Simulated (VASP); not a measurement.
Set up this calculation in VASP 6.6.1, as the native input.

* Task: single point
* Functional: r2SCAN
* Potentials or basis: VASP PAW PBE potentials, release 64 (N, As, B)
* Cutoff: 660 eV
* k mesh: 8 × 8 × 8
* Occupations: fermi-dirac, width 0.02 eV
* Spin: no spin polarisation
* Dipole correction: no
* Further INCAR settings: ALGO = Normal; EDIFF = 1e-06; NBANDS = 16

B2AsN:

```
N As B
1.0
     1.53958    0.88888    5.04835
    -1.53958    0.88888    5.04835
     0.00000   -1.77775    5.04835
N As B
1 1 2
Direct
  0.00403 0.00403 0.00403
  0.49937 0.49937 0.49937
  0.63716 0.63716 0.63716
  0.10944 0.10944 0.10944
```

The input as run:

POSCAR

```
B2AsN
1.0
    1.5395773133      0.8888753763      5.0483518833
   -1.5395773133      0.8888753763      5.0483518833
    0.0000000000     -1.7777507525      5.0483518833
N As B
1 1 2
Direct
    0.0040305252      0.0040305252      0.0040305252
    0.4993684674      0.4993684674      0.4993684674
    0.6371597768      0.6371597768      0.6371597768
    0.1094412307      0.1094412307      0.1094412307
```

INCAR.step1

```
SYSTEM = B2AsN
ALGO     = Normal         ! electronic algorithm
EDIFF    = 1E-5           ! SCF threshold, eV
ENCUT    = 660            ! plane-wave cutoff, eV
GGA      = PE             ! functional
GGA_COMPAT= .False.      
ISMEAR   = -1             ! smearing method
LASPH    = .True.         ! aspherical terms in the spheres
LCHARG   = .False.        ! write CHGCAR
LREAL    = .False.        ! projectors in reciprocal space
LWAVE    = .True.         ! write WAVECAR
NBANDS   = 16             ! bands
NELM     = 120            ! most SCF steps
PREC     = Accurate       ! precision mode
SIGMA    = 0.02           ! smearing width, eV
```

INCAR.step2

```
SYSTEM = B2AsN
ALGO     = Normal         ! electronic algorithm
EDIFF    = 1E-6           ! SCF threshold, eV
ENCUT    = 660            ! plane-wave cutoff, eV
GGA_COMPAT= .False.      
ISIF     = 2              ! what is computed and relaxed
ISMEAR   = -1             ! smearing method
ISTART   = 1            
LASPH    = .True.         ! aspherical terms in the spheres
LCHARG   = .False.        ! write CHGCAR
LMIXTAU  = .True.       
LREAL    = .False.        ! projectors in reciprocal space
LWAVE    = .False.        ! write WAVECAR
METAGGA  = R2SCAN         ! meta-GGA
NBANDS   = 16             ! bands
NELM     = 120            ! most SCF steps
PREC     = Accurate       ! precision mode
SIGMA    = 0.02           ! smearing width, eV
```

KPOINTS

```
k-points
0
Gamma
  8 8 8
  0 0 0
```

Potentials or basis: VASP PAW PBE potentials, release 64 (N, As, B).

Run with:

```bash
$ cat potpaw_PBE.64/N/POTCAR potpaw_PBE.64/As/POTCAR potpaw_PBE.64/B/POTCAR > POTCAR
$ cp INCAR.step1 INCAR
$ mpirun -np 1 vasp_std > vasp.out
$ cp INCAR.step2 INCAR
$ mpirun -np 1 vasp_std > vasp.out
```

It gave:

```yaml
Pressure: -10.1 GPa
Largest_force: 0.348 eV/Å
Band_gap_on_the_k_mesh: zero (filled and empty bands touch)
```

Caveat: the cell stands under tension; semilocal functionals underestimate gaps, and a narrow one can read as zero; the PAW data sets were made with another functional, which shifts forces and pressure a little.

It took 13 min on 1 thread of Intel Xeon 8481C, on a shared host, peak memory 0.4 GiB.
